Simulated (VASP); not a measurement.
# B6As (P6/mmm) in VASP: further runs

B6As is run at these levels: PBE; tasks: single point.

All numbers are computed with VASP 6.6.1; they aren't measurements. Logs are shortened: lines on timing, memory, paths and dates and some standing lists are left out, and cuts for length are marked.

## Step 1: The cell of the first run

It takes space group P6/mmm (No. 191, hexagonal). The conventional cell has a = 5.456 Å, b = 5.456 Å, c = 3.688 Å, α = 90.00°, β = 90.00°, γ = 120.00°. Within 2.2 Å of B (site symmetry m2m) lie 3 B at 1.62 to 1.92 Å and 1 As at 1.92 Å. As (site symmetry 6/mmm) has 6 B at 1.92 Å within 2.5 Å.

The cell was generated, and may not be a known phase.

## Step 2: Single point, PBE

INCAR

```
SYSTEM = B6As
  PREC = Accurate
  ENCUT = 560
  EDIFF = 1E-6
  ISMEAR = 0
  SIGMA = 0.1
  LREAL = .FALSE.
  LASPH = .TRUE.
  NELM = 120
  ALGO = Normal
  ISIF = 2
  LWAVE = .FALSE.
  LCHARG = .FALSE.
  GGA = PE
  NBANDS = 26
  GGA_COMPAT = .FALSE.
```

KPOINTS

```
Automatic mesh
0
G
  6 6 6
  0 0 0
```

POSCAR

```
B6As
1.0
    5.4558620302      0.0000000000      0.0000000000
   -2.7279310151      4.7249151177      0.0000000000
    0.0000000000      0.0000000000      3.6882195726
B As
6 1
Direct
    0.3516338067      0.0000000000      0.0000000000
    0.0000000000      0.3516338067      0.0000000000
    0.6483661933      0.6483661933      0.0000000000
    0.6483661933      0.0000000000      0.0000000000
    0.0000000000      0.6483661933      0.0000000000
    0.3516338067      0.3516338067      0.0000000000
    0.0000000000      0.0000000000      0.0000000000
```

Potentials or basis: VASP PAW PBE potentials, release 64 (B, As_d).

Run with:

```
$ cat potpaw_PBE.64/B/POTCAR potpaw_PBE.64/As_d/POTCAR > POTCAR
$ mpirun -np 1 vasp_std > vasp.out
```

OUTCAR:

```text
SYSTEM = B6As
   PREC = Accurate
   ENCUT = 560
   EDIFF = 1E-6
   ISMEAR = 0
   LREAL = .FALSE.
   LASPH = .TRUE.
   NELM = 120
   ISIF = 2
   GGA = PE

 ion  position               nearest neighbor table
   1  0.352  0.000  0.000-   4 1.62   7 1.92   6 1.92   5 1.92
   2  0.000  0.352  0.000-   5 1.62   6 1.92   4 1.92   7 1.92
   3  0.648  0.648  0.000-   6 1.62   5 1.92   4 1.92   7 1.92
   4  0.648  0.000  0.000-   1 1.62   7 1.92   3 1.92   2 1.92
   5  0.000  0.648  0.000-   2 1.62   3 1.92   1 1.92   7 1.92
   6  0.352  0.352  0.000-   3 1.62   2 1.92   1 1.92   7 1.92
   7  0.000  0.000  0.000-   1 1.92   4 1.92   3 1.92   2 1.92   5 1.92   6 1.92

  LATTYP: Found a hexagonal cell.
 ALAT       =     5.4558620302
 C/A-ratio  =     0.6760104182

  Lattice vectors:

 A1 = (   5.4558620302,   0.0000000000,   0.0000000000)
 A2 = (  -2.7279310151,   4.7249151177,   0.0000000000)
 A3 = (   0.0000000000,   0.0000000000,   3.6882195726)

Analysis of symmetry for initial positions (statically):
=====================================================================
 Subroutine PRICEL returns:
 Original cell was already a primitive cell.

 Routine SETGRP: Setting up the symmetry group for a
 hexagonal supercell.

 Subroutine GETGRP returns: Found 24 space group operations
 (whereof 24 operations were pure point group operations)
 out of a pool of 24 trial point group operations.

The static configuration has the point symmetry D_6h.

Analysis of symmetry for dynamics (positions and initial velocities):
=====================================================================
 Subroutine PRICEL returns:
 Original cell was already a primitive cell.

 Routine SETGRP: Setting up the symmetry group for a
 hexagonal supercell.

 Subroutine GETGRP returns: Found 24 space group operations
 (whereof 24 operations were pure point group operations)
 out of a pool of 24 trial point group operations.

The dynamic configuration has the point symmetry D_6h.

 Subroutine INISYM returns: Found 24 space group operations
 (whereof 24 operations are pure point group operations),
 and found     1 'primitive' translations

----------------------------------------------------------------------------------------

                                     Primitive cell

  volume of cell :      95.0767

  direct lattice vectors                    reciprocal lattice vectors
     5.455862030  0.000000000  0.000000000     0.183289092  0.105822007  0.000000000
    -2.727931015  4.724915118  0.000000000     0.000000000  0.211644014  0.000000000
     0.000000000  0.000000000  3.688219573     0.000000000  0.000000000  0.271133532

  length of vectors
     5.455862030  5.455862030  3.688219573     0.211644014  0.211644014  0.271133532

  position of ions in fractional coordinates (direct lattice)
     0.351633807  0.000000000  0.000000000
     0.000000000  0.351633807  0.000000000
     0.648366193  0.648366193  0.000000000
     0.648366193  0.000000000  0.000000000
     0.000000000  0.648366193  0.000000000
     0.351633807  0.351633807  0.000000000
     0.000000000  0.000000000  0.000000000

  ion indices of the primitive-cell ions
   primitive index   ion index
                 1           1
                 2           2
                 3           3
                 4           4
                 5           5
                 6           6
                 7           7

----------------------------------------------------------------------------------------

 KPOINTS: Automatic mesh

Automatic generation of k-mesh.
 Grid dimensions read from file:
 generate k-points for:    6    6    6

 Generating k-lattice:

  Cartesian coordinates                     Fractional coordinates (reciprocal lattice)
     0.030548182  0.017637001  0.000000000     0.166666667  0.000000000  0.000000000
     0.000000000  0.035274002  0.000000000     0.000000000  0.166666667  0.000000000
     0.000000000  0.000000000  0.045188922     0.000000000  0.000000000  0.166666667

  Length of vectors
     0.035274002  0.035274002  0.045188922

  Shift w.r.t. Gamma in fractional coordinates (k-lattice)
     0.000000000  0.000000000  0.000000000

 Subroutine IBZKPT returns following result:
 ===========================================

 Found     28 irreducible k-points:

 Following reciprocal coordinates:
            Coordinates               Weight
  0.000000  0.000000  0.000000      1.000000
  0.166667  0.000000  0.000000      6.000000
  0.333333 -0.000000  0.000000      6.000000
  0.500000 -0.000000  0.000000      3.000000
  0.166667  0.166667  0.000000      6.000000
  0.333333  0.166667  0.000000     12.000000
[... 16 lines left out ...]
  0.166667  0.000000  0.500000      6.000000
  0.333333 -0.000000  0.500000      6.000000
 [... further k-points ...]
   k-points           NKPTS =     28   k-points in BZ     NKDIM =     28   number of bands    NBANDS=     26
   number of dos      NEDOS =    301   number of ions     NIONS =      7
   total plane-waves  NPLWV =  49392
   dimension x,y,z NGX =    42 NGY =   42 NGZ =   28
   dimension x,y,z NGXF=    84 NGYF=   84 NGZF=   56
   ions per type =               6   1
   NGX,Y,Z   is equivalent  to a cutoff of  12.80, 12.80, 12.62 a.u.
   NGXF,Y,Z  is equivalent  to a cutoff of  25.60, 25.60, 25.24 a.u.
 SYSTEM =  B6As
   PREC   = accura    normal or accurate (medium, high low for compatibility)
   ISTART =      0    job   : 0-new  1-cont  2-samecut
   ICHARG =      2    charge: 1-file 2-atom 10-const
   ISPIN  =      1    spin polarized calculation?
   LNONCOLLINEAR =      F non collinear calculations
   LSORBIT =      F    spin-orbit coupling
   LASPH  =      T    aspherical Exc in radial PAW
   ENCUT  =  560.0 eV  41.16 Ry    6.42 a.u.  10.53 10.53  7.12*2*pi/ulx,y,z
   NELM   =    120;   NELMIN=  2; NELMDL= -5     # of ELM steps
   EDIFF  = 0.1E-05   stopping-criterion for ELM
   LREAL  =      F    real-space projection
   EDIFFG = 0.1E-04   stopping-criterion for IOM
   NSW    =      0    number of steps for IOM
   IBRION =     -1    ionic relax: 0-MD 1-quasi-New 2-CG
   NFREE  =      0    steps in history (QN), initial steepest desc. (CG)
   ISIF   =      2    stress and relaxation
   ISYM   =      2    0-nonsym 1-usesym 2-fastsym
   POTIM  = 0.5000    time-step for ionic-motion
   TEBEG  =    0.0;   TEEND  =   0.0 temperature during run
   PSTRESS=    0.0 pullay stress
   NELECT =      33.0000    total number of electrons
   NUPDOWN=      -1.0000    fix difference up-down
   EMIN   =  10.00;   EMAX   =-10.00  energy-range for DOS
   EFERMI =   0.00;   METHOD = LEGACY
   ISMEAR =     0;   SIGMA  =   0.10  broadening in eV -4-tet -1-fermi 0-gaus
   EFERMI_NEDOS =   21; number of points for ismear=-14 and -15
   IALGO  =     38    algorithm
   IMIX   =      4    mixing-type and parameters
     AMIX     =   0.40;   BMIX     =  1.00
     AMIX_MAG =   1.60;   BMIX_MAG =  1.00
  volume/ion in A,a.u.               =      13.58        91.66
  Fermi-wavevector in a.u.,A,eV,Ry     =   1.150504  2.174137 18.009477  1.323659
  Thomas-Fermi vector in A             =   2.287167
   LORBIT       =      0    0 simple, 1 ext, 2 COOP (PROOUT), +10 PAW based schemes
   GGA     = PE    functional components
   LHFCALC =     F    Hartree Fock is set to
   AEXX    =    0.0000 exact exchange contribution
   IVDW    =     0    specifies the selected vdW correction
   LEPSILON=     F    determine dielectric tensor
   LRPA    =     F    only Hartree local field effects (RPA)
 non-spin polarized calculation
 Gauss-broadening in eV      SIGMA  =   0.10
  energy-cutoff  :      560.00
  volume of cell :       95.08
 maximum number of plane-waves:      2894
   NGX = 21   NGY = 21   NGZ = 15

 number of electron      33.0000003 magnetization

 Free energy of the ion-electron system (eV)
  ---------------------------------------------------
  ext. energy  EPLUGINS =         0.00000000
  ---------------------------------------------------
  free energy    TOTEN  =       -36.04061587 eV

  energy without entropy =      -36.03648918  energy(sigma->0) =      -36.03855253

 E-fermi :   2.1930     XC(G=0):  -9.2876

 val. band max:        2.0659918939   @ k =   0.1667   0.0000   0.3333
 cond. band min:       2.2521088679   @ k =   0.1667   0.1667   0.1667
 fundamental gap:      0.1861169739
 Fermi energy:         2.1930013797

 k-point     1 :       0.0000    0.0000    0.0000
  band No.  band energies     occupation
      1     -35.2444      2.00000
      2     -35.1667      2.00000
      3     -35.1667      2.00000
      4     -35.1615      2.00000
      5     -35.1615      2.00000
      6     -13.9001      2.00000
[... 18 lines left out ...]
     25       8.6812      0.00000
     26      10.3583      0.00000

 k-point     2 :       0.1667    0.0000    0.0000
  band No.  band energies     occupation
      1     -35.2444      2.00000
      2     -35.1667      2.00000
      3     -35.1667      2.00000
      4     -35.1615      2.00000
      5     -35.1615      2.00000
      6     -13.8701      2.00000
[... 18 lines left out ...]
     25       8.8802      0.00000
     26       9.2644      0.00000

 k-point     3 :       0.3333   -0.0000    0.0000
  band No.  band energies     occupation
      1     -35.2444      2.00000
      2     -35.1667      2.00000
      3     -35.1667      2.00000
      4     -35.1615      2.00000
      5     -35.1614      2.00000
      6     -13.8073      2.00000
[... 572 lines left out ...]
 k-point    23 :       0.1667    0.0000    0.5000
  band No.  band energies     occupation
      1     -35.2418      2.00000
      2     -35.1675      2.00000
      3     -35.1675      2.00000
      4     -35.1614      2.00000
      5     -35.1614      2.00000
      6     -13.5662      2.00000
[... 18 lines left out ...]
     25       9.7849      0.00000
     26       9.8275      0.00000

 k-point    24 :       0.3333   -0.0000    0.5000
  band No.  band energies     occupation
      1     -35.2418      2.00000
      2     -35.1675      2.00000
      3     -35.1675      2.00000
      4     -35.1614      2.00000
      5     -35.1614      2.00000
      6     -13.5109      2.00000
[... 18 lines left out ...]
     25       9.0676      0.00000
     26       9.4147      0.00000

 [... further k-points ...]

------------------------ aborting loop because EDIFF is reached ----------------------------------------

  FORCE on cell =-STRESS in cart. coord.  units (eV):
  Direction    XX          YY          ZZ          XY          YZ          ZX
  --------------------------------------------------------------------------------------
  -------------------------------------------------------------------------------------
  Total       -0.0451135     -0.0451135      0.0556971      0.0000000      0.0000000      0.0000000
  in kB       -0.7602270     -0.7602270      0.9385743      0.0000000      0.0000000      0.0000000
  external PRESSURE =      -0.1939599 kB  Pullay stress =       0.0000000 kB

 VOLUME and BASIS-vectors are now :
 -----------------------------------------------------------------------------
  energy-cutoff  :      560.00
  volume of cell :       95.08
      direct lattice vectors                 reciprocal lattice vectors
     5.455862030  0.000000000  0.000000000     0.183289092  0.105822007  0.000000000
    -2.727931015  4.724915118  0.000000000     0.000000000  0.211644014  0.000000000
     0.000000000  0.000000000  3.688219573     0.000000000  0.000000000  0.271133532

 POSITION                                       TOTAL-FORCE (eV/Angst)
 -----------------------------------------------------------------------------------
      1.91847      0.00000      0.00000        -0.009117     -0.000000      0.000000
     -0.95923      1.66144      0.00000         0.004558     -0.007895      0.000000
      1.76870      3.06348      0.00000         0.004558      0.007895      0.000000
      3.53740      0.00000      0.00000         0.009117      0.000000     -0.000000
     -1.76870      3.06348      0.00000        -0.004558      0.007895      0.000000
      0.95923      1.66144      0.00000        -0.004558     -0.007895     -0.000000
      0.00000      0.00000      0.00000        -0.000000      0.000000      0.000000
 -----------------------------------------------------------------------------------
    total drift:                                0.000000     -0.000000      0.000000

  FREE ENERGIE OF THE ION-ELECTRON SYSTEM (eV)
  ---------------------------------------------------
  free  energy   TOTEN  =       -36.0406158725 eV

  energy  without entropy=      -36.0364891840  energy(sigma->0) =      -36.03855253
```

Run time: 73 s. Hardware: 1 thread of Intel Xeon Platinum 8259CL at 2.50GHz (Skylake/Cascade Lake), shared host; peak memory 0.24 GiB.

Results:

- Free energy: -36.0406 eV
- Pressure: 0.0 GPa
- Largest force: 0.009 eV/Å
- Band gap on the k mesh: zero (an odd number of electrons rules out a gap without spin polarisation)

Forces in eV/Å, atoms in the order of the input:
```
B   -0.009  0.000  0.000
B    0.005 -0.008  0.000
B    0.005  0.008  0.000
B    0.009  0.000  0.000
B   -0.005  0.008  0.000
B   -0.005 -0.008  0.000
As   0.000  0.000  0.000
```

Caveat: this functional lacks dispersion, which binds layers or chains, so the pressure and a relaxed spacing across them are unreliable; an odd number of electrons without spin polarisation forces a metal; a magnetic or distorted state may lie lower.

## Step 3: Single point, PBE

This run uses another cell than the first one, of 10.41 Å³/atom.

INCAR

```
ALGO = Normal
EDIFF = 1E-6
ENCUT = 500
GGA = PE
GGA_COMPAT = False
ISIF = 2
ISMEAR = 0
LASPH = True
LCHARG = False
LREAL = False
LWAVE = False
NBANDS = 20
NELM = 120
PREC = Accurate
SIGMA = 0.1
```

KPOINTS

```
k-points
0
Gamma
  6 6 6
```

POSCAR

```
B6As
1.0
    4.8895592000      0.0000000000      0.0000000000
   -2.4447796000      4.2344824800      0.0000000000
    0.0000000000      0.0000000000      3.5185792600
B As
6 1
Direct
    0.3829137700      0.0000000000      0.0000000000
    0.0000000000      0.3829137700      0.0000000000
    0.6170862300      0.6170862300      0.0000000000
    0.6170862300      0.0000000000      0.0000000000
    0.0000000000      0.6170862300      0.0000000000
    0.3829137700      0.3829137700      0.0000000000
    0.0000000000      0.0000000000      0.0000000000
```

Potentials or basis: VASP PAW PBE potentials, release 64 (B, As).

Run with:

```
$ cat potpaw_PBE.64/B/POTCAR potpaw_PBE.64/As/POTCAR > POTCAR
$ mpirun -np 1 vasp_std > vasp.out
```

OUTCAR:

```text
EDIFF = 1E-6
   ENCUT = 500
   GGA = PE
   ISIF = 2
   ISMEAR = 0
   LASPH = True
   LREAL = False
   NELM = 120
   PREC = Accurate

 ion  position               nearest neighbor table
   1  0.383  0.000  0.000-   4 1.15   5 1.87   6 1.87   7 1.87
   2  0.000  0.383  0.000-   5 1.15   4 1.87   7 1.87   6 1.87
   3  0.617  0.617  0.000-   6 1.15   4 1.87   7 1.87   5 1.87
   4  0.617  0.000  0.000-   1 1.15   2 1.87   3 1.87   7 1.87
   5  0.000  0.617  0.000-   2 1.15   1 1.87   7 1.87   3 1.87
   6  0.383  0.383  0.000-   3 1.15   1 1.87   7 1.87   2 1.87
[... 764 lines left out ...]
  Total       66.7490161     66.7490161      0.5877175      0.0000000     -0.0000000     -0.0000000
  in kB     1467.9729855   1467.9729852     12.9253353      0.0000000     -0.0000000     -0.0000000
  external PRESSURE =     982.9571020 kB  Pullay stress =       0.0000000 kB

 VOLUME and BASIS-vectors are now :
 -----------------------------------------------------------------------------
  energy-cutoff  :      500.00
  volume of cell :       72.85
      direct lattice vectors                 reciprocal lattice vectors
     4.889559200  0.000000000  0.000000000     0.204517413  0.118078184  0.000000000
    -2.444779600  4.234482480  0.000000000     0.000000000  0.236156367  0.000000000
     0.000000000  0.000000000  3.518579260     0.000000000  0.000000000  0.284205620

 POSITION                                       TOTAL-FORCE (eV/Angst)
 -----------------------------------------------------------------------------------
      1.87228      0.00000      0.00000       -30.364898     -0.000000      0.000000
     -0.93614      1.62144      0.00000        15.182449    -26.296773     -0.000000
      1.50864      2.61304      0.00000        15.182449     26.296773      0.000000
      3.01728      0.00000      0.00000        30.364898      0.000000     -0.000000
     -1.50864      2.61304      0.00000       -15.182449     26.296773     -0.000000
      0.93614      1.62144      0.00000       -15.182449    -26.296773      0.000000
      0.00000      0.00000      0.00000        -0.000000      0.000000      0.000000
 -----------------------------------------------------------------------------------
    total drift:                                0.000000      0.000000     -0.000000

  FREE ENERGIE OF THE ION-ELECTRON SYSTEM (eV)
  ---------------------------------------------------
  free  energy   TOTEN  =       -19.8422959496 eV

  energy  without entropy=      -19.8322498600  energy(sigma->0) =      -19.83727290
```

stdout:

```text
POSCAR found type information on POSCAR B As
 POSCAR found :  2 types and       7 ions
 scaLAPACK will be used
 LDA part: xc-table for (Slater+PW92), standard interpolation
 POSCAR, INCAR and KPOINTS ok, starting setup
 FFT: planning ... GRIDC
 FFT: planning ... GRID_SOFT
 FFT: planning ... GRID
 WAVECAR not read
 entering main loop
```

It took 33 s on 1 thread of Intel Xeon 8481C, shared host; peak memory 0.19 GiB.

What came out:

| Property | Result |
| --- | --- |
| Free energy | -19.8423 eV |
| Pressure | 98.3 GPa |
| Largest force | 30.365 eV/Å |
| Band gap on the k mesh | zero (an odd number of electrons rules out a gap without spin polarisation) |

Forces in eV/Å, atoms in the order of the input:
```
B   -30.365   0.000   0.000
B    15.182 -26.297   0.000
B    15.182  26.297   0.000
B    30.365   0.000   0.000
B   -15.182  26.297   0.000
B   -15.182 -26.297   0.000
As    0.000   0.000   0.000
```

Stress tensor (GPa, compression positive):
```
146.80   0.00   0.00
  0.00 146.80   0.00
  0.00   0.00   1.29
```

Caveat: atoms lie so close that the PAW spheres overlap strongly, which falsifies energies and pressures; the stress differs along the axes, from 1 to 147 GPa; this functional lacks dispersion, which binds layers or chains, so the pressure and a relaxed spacing across them are unreliable; an odd number of electrons without spin polarisation forces a metal; a magnetic or distorted state may lie lower.

The gap in the log of VASP goes by the Fermi energy; the results here count the filled bands.